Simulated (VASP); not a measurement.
A run of VASP 6.6.1 is set up as follows.

Contents of INCAR:

```
  PREC = Accurate
  ENCUT = 520
  EDIFF = 1E-6
  ISMEAR = 0
  SIGMA = 0.005
  LREAL = False
  LASPH = True
  NELM = 80
  ALGO = Normal
  ISIF = 2
  LWAVE = False
  LCHARG = False
  GGA = PE
  IVDW = 12
  IBRION = 2
  NSW = 100
  EDIFFG = -0.01
  ISYM = 0
```

The input KPOINTS:

```
Automatic mesh
0
Gamma
  1 1 1
```

POSCAR

```
BH3
1.0
   15.0000000000      0.0000000000      0.0000000000
    0.0000000000     15.5000000000      0.0000000000
    0.0000000000      0.0000000000     16.0000000000
B H
1 3
Direct
    0.5014835211      0.4989027168      0.4910818517
    0.5760151842      0.5008087349      0.5017802262
    0.4625801021      0.5641881712      0.5050559484
    0.4599211926      0.4361003771      0.5020819737
```

Potentials or basis: VASP PAW PBE potentials, release 64 (B, H).

Run with:

```console
$ cat potpaw_PBE.64/B/POTCAR potpaw_PBE.64/H/POTCAR > POTCAR
$ mpirun -np 1 vasp_gam > vasp.out
```

Question: Estimate the energy gained by relaxing.

Answer: 72.9 meV/atom.

Question: Predict the dispersion energy per atom.

Answer: -0.006 eV.

Question: What does it give for the gap between the frontier levels?

Answer: 5.41 eV.

Final structure:
```
CELL_PARAMETERS angstrom
15.00000 0.00000 0.00000
0.00000 15.50000 0.00000
0.00000 0.00000 16.00000
ATOMIC_POSITIONS crystal
B 0.49999 0.50001 0.50000
H 0.57988 0.49945 0.49898
H 0.46053 0.56721 0.50203
H 0.45960 0.43333 0.49899
```

Cost: the PBE+D3(BJ) relaxation behind this (4 atoms in its input) took 16 min on one MPI rank of Intel Xeon 6975P-C (Granite Rapids). The host was shared with other jobs, which can slow a run.
